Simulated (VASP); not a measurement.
ZnSn2N3, 6 atoms in the cell. Symmetry: Imm2, No. 44, orthorhombic system. Conventional cell: a = 3.644 Å, b = 10.770 Å, c = 5.073 Å, α = 90.00°, β = 90.00°, γ = 90.00°. Zn (site symmetry mm2) has 4 N at 2.18 to 2.22 Å within 2.9 Å. Sn (site symmetry m) has 4 N at 2.17 to 2.23 Å within 2.9 Å. N (site symmetry m) has 1 Zn at 2.22 Å and 3 Sn at 2.22 to 2.23 Å within 2.9 Å. N (site symmetry mm2) has 2 Sn at 2.17 Å and 2 Zn at 2.18 Å within 2.9 Å. 

| Quantity | Value |
| --- | --- |
| Program | VASP 6.6.1 |
| Task | single point |
| Functional | PBE |
| Potentials or basis | VASP PAW PBE potentials, release 64 (Zn, Sn_d, N) |
| Cutoff | 520 eV |
| k mesh | 10 × 10 × 10 |
| Occupations | gaussian, width 0.1 eV |
| Spin | no spin polarisation |
| Dipole correction | no |
| Further INCAR settings | ALGO = Normal; EDIFF = 1e-07; NBANDS = 36 |

Potentials or basis: VASP PAW PBE potentials, release 64 (Zn, Sn_d, N).

Command:

```sh
$ cat potpaw_PBE.64/Zn/POTCAR potpaw_PBE.64/Sn_d/POTCAR potpaw_PBE.64/N/POTCAR > POTCAR
$ mpirun -np 1 vasp_std > vasp.out
```

Hardware: 1 thread of Intel(R) Xeon(R) Platinum 8559C (Emerald Rapids), with other jobs on the host.

Task: Estimate the wall time of this run.

Result: Wall time 13 min on 1 thread of Intel(R) Xeon(R) Platinum 8559C (Emerald Rapids) (shared host), peak memory 0.72 GiB. Counts: scf iterations 17, k points 171.
